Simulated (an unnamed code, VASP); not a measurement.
**One calculation of ZnCu2SnSe4, two programs**

```
CELL_PARAMETERS angstrom
-2.85678 2.85678 5.73983
2.85678 -2.85678 5.73983
2.85678 2.85678 -5.73983
ATOMIC_POSITIONS crystal
Sn 0.50000 0.50000 0.00000
Se 0.36347 0.88971 0.99322
Se 0.89649 0.37025 0.00678
Se 0.11029 0.10351 0.47375
Se 0.62975 0.63653 0.52625
Zn 0.75000 0.25000 0.50000
Cu 0.00000 0.00000 0.00000
Cu 0.25000 0.75000 0.50000
```

Alike in both runs: functional PBEsol; k mesh 6 × 6 × 6; occupations fermi-dirac, width 0.05 eV; no spin polarisation.

```csv
,VASP,unnamed code
version,VASP 6.6.1,unnamed code
potentials or method,"VASP PAW PBE potentials, release 64 (Sn_d, Se, Zn, Cu)",unnamed-code PAW
plane-wave cutoff (eV),520,420
valence electrons in the cell,72,128
task,single point,band structure
```

The unnamed code gave:

| Quantity | Value |
| --- | --- |
| gap on the k mesh at the Fermi level (eV) | none |
| pressure (GPa) | -2.0 |
| traceless stress, the component that is largest in VASP (GPa) | -0.14 |
| rms of the force components (eV/Å) | 0.075 |

Question: What did VASP give for the same quantities?

Answer: gap on the k mesh at the Fermi level (eV): none; pressure (GPa): -1.8; traceless stress, the component that is largest in VASP (GPa): -0.14; rms of the force components (eV/Å): 0.069.

VASP's potentials were made for PBE, not for PBEsol. Atom by atom the forces differ by 0.007 eV/Å (rms over components). A gap of «none» marks a metal or a gap that the smearing closes. With one functional, cell and mesh, what is left measures potentials, basis and numerics. VASP's potentials hold 72 valence electrons a cell and the unnamed code's 128, so a difference there can come from the potentials and not from the codes.

Cost of the runs:

|  | VASP | unnamed code |
| --- | --- | --- |
| wall time | not given | 38 s |
| run on | 1 core | 4 threads |
| processor | Intel Xeon 8259CL | Arm Neoverse V2 |
| launch command | `mpirun -np 1 vasp_std > vasp.out` | `dft run input.yaml --threads 4 --pin off --max-ram 11264MiB --backend cpu --events-out ev --progress --plain --runs-dir out` |

Each run was timed once on a host shared with other jobs, which can slow it. A time includes anything else that the run computed. The unnamed code was a development build. These times show the scale of the cost.
